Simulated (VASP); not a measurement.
A run of VASP 6.6.1:

Contents of INCAR:

```
PREC     = Accurate       # precision mode
ENCUT    = 520            # plane-wave cutoff, eV
EDIFF    = 1E-6           # SCF threshold, eV
ISMEAR   = 0              # smearing method
SIGMA    = 0.1            # smearing width, eV
LREAL    = F              # projectors in reciprocal space
LASPH    = T              # aspherical terms in the spheres
NELM     = 100            # most SCF steps
ALGO     = Normal         # electronic algorithm
ISIF     = 2              # what is computed and relaxed
LWAVE    = F              # write WAVECAR
LCHARG   = T              # write CHGCAR
GGA      = PE             # functional
LELF     = T              # ELF
LVHAR    = T            
NBANDS   = 31             # bands
```

Contents of KPOINTS:

```
regular mesh
0
Gamma
  4 4 4
```

The input POSCAR:

```
MgZn2O3
1.0
    4.4619591400      0.0000000000      0.0000000000
    0.0000000000      4.4619591400      0.0000000000
    0.0000000000      0.0000000000      4.4546829800
Mg Zn O
1 2 3
Direct
    0.0000000000      0.0000000000      0.9656337200
    0.5000000000      0.0000000000      0.0310428800
    0.0000000000      0.5000000000      0.0310428800
    0.5000000000      0.0000000000      0.4361302200
    0.0000000000      0.5000000000      0.4361302200
    0.0000000000      0.0000000000      0.4014432100
```

Potentials or basis: VASP PAW PBE potentials, release 64 (Mg, Zn, O).

Run with:

```bash
$ cat potpaw_PBE.64/Mg/POTCAR potpaw_PBE.64/Zn/POTCAR potpaw_PBE.64/O/POTCAR > POTCAR
$ mpirun -np 1 vasp_std > vasp.out
```

Hardware: 1 thread of Intel Xeon 8259CL, with other jobs on the host.

Question: Estimate the wall time of this run.

Answer: It took 83 s on 1 thread of Intel Xeon 8259CL, with other jobs on the host, peak memory 0.23 GiB. Counts: scf iterations 16, k points 18.
